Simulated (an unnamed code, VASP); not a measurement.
**One calculation of Co, two programs**

```
CELL_PARAMETERS angstrom
2.50540 0.00000 0.00000
-1.25270 2.16974 0.00000
0.00000 0.00000 4.08930
ATOMIC_POSITIONS crystal
Co 0.33333 0.66667 0.25000
Co 0.66667 0.33333 0.75000
```

Alike in both runs: task electric field gradients; functional r2SCAN; k mesh 21 × 21 × 11; occupations fermi-dirac, width 0.05 eV; collinear spin.

```csv
,VASP,unnamed code
version,VASP 6.6.1,unnamed code
potentials or method,"VASP PAW PBE potentials, release 64 (Co)","plane-wave PAW, scalar-relativistic"
plane-wave cutoff (eV),520,500
valence electrons in the cell,18,34
```

VASP gave:

* pressure (GPa): -9.7
* traceless stress, the component that is largest in VASP (GPa): -0.32
* net moment per atom (μB): 1.75
* size of the moment on the site where the two differ most (μB): 1.82
* size of Vzz on the site where it differs most (V/Å²): 0.7

**Question.** What did the unnamed code give for the same quantities?

**Answer.** Pressure (GPa): -9.7; traceless stress, the component that is largest in VASP (GPa): -0.19; net moment per atom (μB): 1.76; size of the moment on the site where the two differ most (μB): 1.91; size of Vzz on the site where it differs most (V/Å²): 0.8.

VASP's potentials were made for PBE, not for r2SCAN. Site moments also hang on the region over which each program counts them. VASP's potentials hold 18 valence electrons a cell and the unnamed code's 34, so a difference there can come from the potentials and not from the codes. The unnamed code's warnings: stability check not made.

Run times:

- unnamed code: 53 s of wall time on 1 thread of an Intel Xeon Platinum 8375C (Ice Lake), started by `dft run input.yaml --threads 1 --pin off --max-ram 3072MiB --backend cpu --events-out ev --progress --plain --runs-dir out`.

Each run was timed once on a host shared with other jobs, which can slow it. A run may also have computed things that aren't shown. The unnamed code was a development build.
